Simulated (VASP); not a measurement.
# Bi (Fm-3m) in VASP: notebook, part 2 of 2

VASP 6.6.1. The steps go on from the part before.

### 3 Single point, PBE

This run uses another cell than the first one, of 31.90 Å³/atom, 1.286 times its volume.

The input, INCAR:

```
SYSTEM = Bi
ALGO = Normal
EDIFF = 1E-6
ENCUT = 500
GGA = PE
GGA_COMPAT = .False.
ISIF = 2
ISMEAR = 0
LASPH = .True.
LCHARG = .True.
LELF = .True.
LREAL = .False.
LVHAR = .True.
LWAVE = .False.
NBANDS = 14
NELM = 120
PREC = Accurate
SIGMA = 0.1
```

The input, KPOINTS:

```
k-points
0
Gamma
  8 8 8
  0 0 0
```

The input, POSCAR:

```
Bi
1.0
    0.0000000000      2.5172997771      2.5172997771
    2.5172997771      0.0000000000      2.5172997771
    2.5172997771      2.5172997771      0.0000000000
Bi
1
Direct
    0.0000000000      0.0000000000      0.0000000000
```

Potentials or basis: VASP PAW PBE potentials, release 64 (Bi_d).

Run with:

```sh
$ cat potpaw_PBE.64/Bi_d/POTCAR > POTCAR
$ mpirun -np 1 vasp_std > vasp.out
```

OUTCAR:

```text
SYSTEM = Bi
   EDIFF = 1E-6
   ENCUT = 500
   GGA = PE
   ISIF = 2
   ISMEAR = 0
   LASPH = .True.
   LREAL = .False.
   NELM = 120
   PREC = Accurate

 ion  position               nearest neighbor table
   1  0.000  0.000  0.000-

  LATTYP: Found a face centered cubic cell.
 ALAT       =     5.0345995542

  Lattice vectors:

 A1 = (   0.0000000000,   2.5172997771,   2.5172997771)
 A2 = (   2.5172997771,   0.0000000000,   2.5172997771)
 A3 = (   2.5172997771,   2.5172997771,   0.0000000000)

Analysis of symmetry for initial positions (statically):
=====================================================================
 Subroutine PRICEL returns:
 Original cell was already a primitive cell.

 Routine SETGRP: Setting up the symmetry group for a
 face centered cubic supercell.

 Subroutine GETGRP returns: Found 48 space group operations
 (whereof 48 operations were pure point group operations)
 out of a pool of 48 trial point group operations.

The static configuration has the point symmetry O_h .

Analysis of symmetry for dynamics (positions and initial velocities):
=====================================================================
 Subroutine PRICEL returns:
 Original cell was already a primitive cell.

 Routine SETGRP: Setting up the symmetry group for a
 face centered cubic supercell.

 Subroutine GETGRP returns: Found 48 space group operations
 (whereof 48 operations were pure point group operations)
 out of a pool of 48 trial point group operations.

The dynamic configuration has the point symmetry O_h .

 Subroutine INISYM returns: Found 48 space group operations
 (whereof 48 operations are pure point group operations),
 and found     1 'primitive' translations

----------------------------------------------------------------------------------------

                                     Primitive cell

[... 109 lines left out ...]
  volume/ion in A,a.u.               =      31.90       215.29
  Fermi-wavevector in a.u.,A,eV,Ry     =   1.272996  2.405613 22.048491  1.620518
  Thomas-Fermi vector in A             =   2.405844
   LORBIT       =      0    0 simple, 1 ext, 2 COOP (PROOUT), +10 PAW based schemes
   GGA     = PE    functional components
   LHFCALC =     F    Hartree Fock is set to
   AEXX    =    0.0000 exact exchange contribution
   IVDW    =     0    specifies the selected vdW correction
   LEPSILON=     F    determine dielectric tensor
   LRPA    =     F    only Hartree local field effects (RPA)
 non-spin polarized calculation
 Gauss-broadening in eV      SIGMA  =   0.10
  energy-cutoff  :      500.00
  volume of cell :       31.90
 maximum number of plane-waves:       869
 NGX is ok and might be reduce to    28
   NGX = 13   NGY = 13   NGZ = 13

 number of electron      15.0000000 magnetization

 Free energy of the ion-electron system (eV)
  ---------------------------------------------------
  ext. energy  EPLUGINS =         0.00000000
  ---------------------------------------------------
  free energy    TOTEN  =        -3.69535303 eV

  energy without entropy =       -3.69211893  energy(sigma->0) =       -3.69373598

 E-fermi :   7.6619     XC(G=0): -10.1739

 val. band max:        7.5698670720   @ k =   0.2500   0.2500   0.0000
 cond. band min:       7.7028175792   @ k =   0.2500   0.1250   0.0000
 fundamental gap:      0.1329505073
 Fermi energy:         7.6618688039

 k-point     1 :       0.0000    0.0000    0.0000
  band No.  band energies     occupation
      1     -15.3783      2.00000
      2     -15.3783      2.00000
      3     -15.3783      2.00000
      4     -15.3166      2.00000
      5     -15.3166      2.00000
      6      -5.7363      2.00000
      7      12.4802      0.00000
      8      12.4802      0.00000
      9      12.4802      0.00000
     10      16.2632      0.00000
     11      16.7767      0.00000
     12      18.3745      0.00000
     13      18.3745      0.00000
     14      18.3745      0.00000
[... 377 lines left out ...]
      1     -15.3753      2.00000
      2     -15.3574      2.00000
      3     -15.3166      2.00000
      4     -15.2857      2.00000
      5     -15.2495      2.00000
      6      -2.5326      2.00000
      7       3.3504      2.00000
      8       7.2974      2.00000
      9       9.1969      0.00000
     10      15.0621      0.00000
     11      16.8014      0.00000
     12      21.0505      0.00000
     13      21.3461      0.00000
     14      21.4244      0.00000

 [... further k-points ...]
[... 5 lines left out ...]
  --------------------------------------------------------------------------------------
  -------------------------------------------------------------------------------------
  Total       -0.0101188     -0.0101188     -0.0101188      0.0000000     -0.0000000      0.0000000
  in kB       -0.5081674     -0.5081674     -0.5081674      0.0000000     -0.0000000      0.0000000
  external PRESSURE =      -0.5081674 kB  Pullay stress =       0.0000000 kB

 VOLUME and BASIS-vectors are now :
 -----------------------------------------------------------------------------
  energy-cutoff  :      500.00
  volume of cell :       31.90
      direct lattice vectors                 reciprocal lattice vectors
     0.000000000  2.517299777  2.517299777    -0.198625529  0.198625529  0.198625529
     2.517299777  0.000000000  2.517299777     0.198625529 -0.198625529  0.198625529
     2.517299777  2.517299777  0.000000000     0.198625529  0.198625529 -0.198625529

 POSITION                                       TOTAL-FORCE (eV/Angst)
 -----------------------------------------------------------------------------------
      0.00000      0.00000      0.00000         0.000000     -0.000000      0.000000
 -----------------------------------------------------------------------------------
    total drift:                               -0.000000     -0.000000     -0.000000

  FREE ENERGIE OF THE ION-ELECTRON SYSTEM (eV)
  ---------------------------------------------------
  free  energy   TOTEN  =        -3.6953530306 eV

  energy  without entropy=       -3.6921189348  energy(sigma->0) =       -3.69373598
```

OSZICAR:

```text
N       E                     dE             d eps       ncg     rms          rms(c)
DAV:   1     0.112100021011E+03    0.11210E+03   -0.76505E+03   826   0.122E+03
DAV:   2     0.310587865313E+01   -0.10899E+03   -0.10547E+03   854   0.337E+02
DAV:   3    -0.354223027475E+01   -0.66481E+01   -0.66241E+01  1058   0.801E+01
DAV:   4    -0.369183038679E+01   -0.14960E+00   -0.14958E+00   990   0.127E+01
DAV:   5    -0.369855264355E+01   -0.67223E-02   -0.67221E-02  1222   0.249E+00    0.449E-01
DAV:   6    -0.369543760784E+01    0.31150E-02   -0.67922E-03  1040   0.116E+00    0.278E-01
DAV:   7    -0.369528818547E+01    0.14942E-03   -0.49582E-03  1076   0.935E-01    0.822E-02
DAV:   8    -0.369535165780E+01   -0.63472E-04   -0.49590E-04  1028   0.328E-01    0.102E-02
DAV:   9    -0.369535321961E+01   -0.15618E-05   -0.10176E-05  1180   0.382E-02    0.400E-03
DAV:  10    -0.369535303059E+01    0.18901E-06   -0.78533E-07   760   0.871E-03
   1 F= -.36953530E+01 E0= -.36937360E+01  d E =-.323410E-02
```

Run time: 11 s. Hardware: 1 thread of Intel Xeon Platinum 8488C (Sapphire Rapids), shared host; peak memory 0.15 GiB.

What came out:

```yaml
Free_energy: -3.6954 eV
Pressure: -0.1 GPa
```

Caveat: spin-orbit coupling is left out, which moves the levels of the heavy elements.

### 4 Relaxation of cell and atoms, PBE

The input, INCAR:

```
ALGO = Normal
EDIFF = 1E-7
EDIFFG = -0.05
ENCUT = 500
GGA = PE
GGA_COMPAT = False
IBRION = 2
ISIF = 3
ISMEAR = 0
LASPH = True
LCHARG = False
LREAL = False
LWAVE = False
NELM = 120
NELMIN = 4
NSW = 80
PREC = Accurate
SIGMA = 0.1
```

The input, KPOINTS:

```
k-points
0
Gamma
  8 8 8
```

The input, POSCAR:

```
Bi
1.0
    0.0000000000      2.3146225464      2.3146225464
    2.3146225464      0.0000000000      2.3146225464
    2.3146225464      2.3146225464      0.0000000000
Bi
1
Direct
    0.0000000000      0.0000000000      0.0000000000
```

Run with:

```sh
$ cat potpaw_PBE.64/Bi_d/POTCAR > POTCAR
$ mpirun -np 1 vasp_std > vasp.out
```

It took 14 s on 1 thread of Intel Xeon Platinum 8488C (Sapphire Rapids), shared host; peak memory 0.14 GiB.

It converged, with:

```yaml
Free_energy: -3.6941 eV
Relaxed_volume: 31.93 Å³/atom
Relaxed_cell: a = 3.561 Å, b = 3.561 Å, c = 3.561 Å, α = 60.00°, β = 60.00°, γ = 60.00°
Space_group_after_relaxing_to_0.05_Å: Fm-3m (No. 225)
Energy_gained_by_relaxing: 391.7 meV/atom
Ionic_steps: 3
Pressure_after_relaxing: -0.1 GPa
```

Step by step:
```tsv
step	energy change (eV)	largest force (eV/Å)	pressure (GPa)	volume (Å³)
1	0.0000	0.0000	23.02	24.80
2	-0.1741	0.0000	-7.11	39.92
3	-0.3917	0.0000	-0.09	31.93
```

Final structure:
```
Bi
1.0
     0.00000    2.51798    2.51798
     2.51798    0.00000    2.51798
     2.51798    2.51798    0.00000
Bi
1
Direct
  0.00000 0.00000 0.00000
```

Levels at points of the mesh, in eV from the Fermi level:
```
           k point  band 5  band 6  band 7  band 8  band 9  band 10
(0.00, 0.00, 0.00)  -22.98  -13.39    4.81    4.81    4.81     8.59
(0.50, 0.00, 0.00)  -22.91  -10.67   -5.10    3.29    3.29     7.24
(0.50, 0.50, 0.00)  -22.89   -9.62   -4.32    0.39    0.39     4.07
```

Caveat: the volume moved by over 15 % at a fixed basis, so the end points are rough; spin-orbit coupling is left out, which moves the levels of the heavy elements.

### 5 Overview

```csv
task,cell,k mesh,gap on the mesh (eV),pressure (GPa)
single point,"a = 3.273 Å, angles 60.0°, 1 atom",6 × 6 × 6,none,22.4
single point,"a = 3.560 Å, angles 60.0°, 1 atom",8 × 8 × 8,none,-0.1
relaxation of cell and atoms,"relaxed from a = 3.273 Å, angles 60.0°, 1 atom",8 × 8 × 8,none,-0.1
```

Alike in all rows: level PBE; potentials or basis VASP PAW PBE potentials, release 64 (Bi_d); no spin polarisation; cutoff (eV) 500; smearing gaussian 0.1 eV.

Caveats: some runs use coarse meshes; spin-orbit coupling is left out, which moves the levels of the heavy elements; the volume moved by over 15 % at a fixed basis, so the end points are rough (some runs).

Total energies depend on the potentials used, so only differences within one code and one set of settings carry meaning.
